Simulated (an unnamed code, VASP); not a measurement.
## Al3Cu: VASP beside the unnamed code

```xyz
4
Lattice="3.7983 0.0000 0.0000 0.0000 3.7983 0.0000 0.0000 0.0000 4.2883" Properties=species:S:1:pos:R:3 pbc="T T T"
Al    0.0000    1.8992    2.1441
Al    1.8992    0.0000    2.1441
Al    1.8992    1.8992    0.0000
Cu    0.0000    0.0000    0.0000
```

Alike in both runs: task single point; functional LDA; k mesh 12 × 12 × 12; occupations gaussian, width 0.15 eV; no spin polarisation.

|  | VASP | unnamed code |
| --- | --- | --- |
| version | VASP 6.6.1 | unnamed code |
| potentials or method | VASP PAW LDA potentials, release 64 (Al, Cu), cutoff 520 eV | scalar-relativistic, plane waves, PAW |
| valence electrons in the cell | 20 | 28 |

|  | VASP | unnamed code | unnamed code less VASP |
| --- | --- | --- | --- |
| gap on the k mesh at the Fermi level (eV) | none | none | - |
| pressure (GPa) | -5.7 | -5.8 | -0.13 |
| traceless stress, the component that is largest in VASP (GPa) | -5.70 | -5.67 | +0.033 |

LDA's correlation is that of Perdew and Zunger in VASP and of Perdew and Wang (1992) in the unnamed code. A gap of «none» marks a metal or a gap that the smearing closes. VASP's potentials hold 20 valence electrons a cell and the unnamed code's 28, so a difference there can come from the potentials and not from the codes.

How long it took:

- unnamed code: 17 s of wall time on 2 threads of an Arm Neoverse N1, started by `dft run input.yaml --threads 2 --pin off --max-ram 4096MiB --backend cpu --events-out ev --progress --plain --runs-dir out`.

Each run was timed once on a host shared with other jobs, which can slow it. A time includes anything else that the run computed. The unnamed code was a development build. These times show the scale of the cost.
